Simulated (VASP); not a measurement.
**Pt: relaxation of cell and atoms with PBE**

Crystal: Pt.

```
Pt
1.0
     0.00000    1.98364    1.98364
     1.98364    0.00000    1.98364
     1.98364    1.98364    0.00000
Pt
1
Cartesian
  0.0000 0.0000 0.0000
```

* Program: VASP 6.6.1
* Task: relaxation of cell and atoms
* Functional: PBE
* Potentials or basis: VASP PAW PBE potentials, release 64 (Pt)
* Cutoff: 500 eV
* k mesh: 18 × 18 × 18
* Occupations: gaussian, width 0.1 eV
* Spin: no spin polarisation
* Dipole correction: no
* Further INCAR settings: ALGO = Normal; EDIFF = 1e-07; IBRION = 2; EDIFFG = -0.002; NSW = 100; ISIF = 3

* Relaxed volume: 15.61 Å³/atom
* Relaxed cell: a = 2.805 Å, b = 2.805 Å, c = 2.805 Å, α = 60.00°, β = 60.00°, γ = 60.00°
* Space group after relaxing (to 0.1 Å): Fm-3m (No. 225)
* Energy gained by relaxing: 0.0 meV/atom
* Ionic steps: 3
* Pressure after relaxing: 0.0 GPa
* Band gap on the k mesh: zero (bands 5 and 6 overlap by 2.10 eV)

Final structure:
```xyz
1
Lattice="0.0000 1.9837 1.9837 1.9837 0.0000 1.9837 1.9837 1.9837 0.0000" Properties=species:S:1:pos:R:3 pbc="T T T"
Pt    0.0000    0.0000    0.0000
```

Levels at points of the mesh, in eV from the Fermi level:
| k point | band 3 | band 4 | band 5 | band 6 | band 7 | band 8 |
| --- | --- | --- | --- | --- | --- | --- |
| (0.00, 0.00, 0.00) | -3.58 | -3.58 | -1.55 | -1.55 | 14.73 | 19.50 |
| (0.50, 0.00, 0.00) | -3.64 | -0.33 | 0.03 | 0.03 | 5.58 | 14.29 |
| (0.50, 0.50, 0.00) | 0.00 | 0.45 | 0.45 | 1.85 | 8.51 | 11.28 |

It took 32 s on 1 thread of Intel Xeon 8481C, on a shared host, peak memory 0.15 GiB.

Caveat: spin-orbit coupling is left out, which moves the levels of the heavy elements.
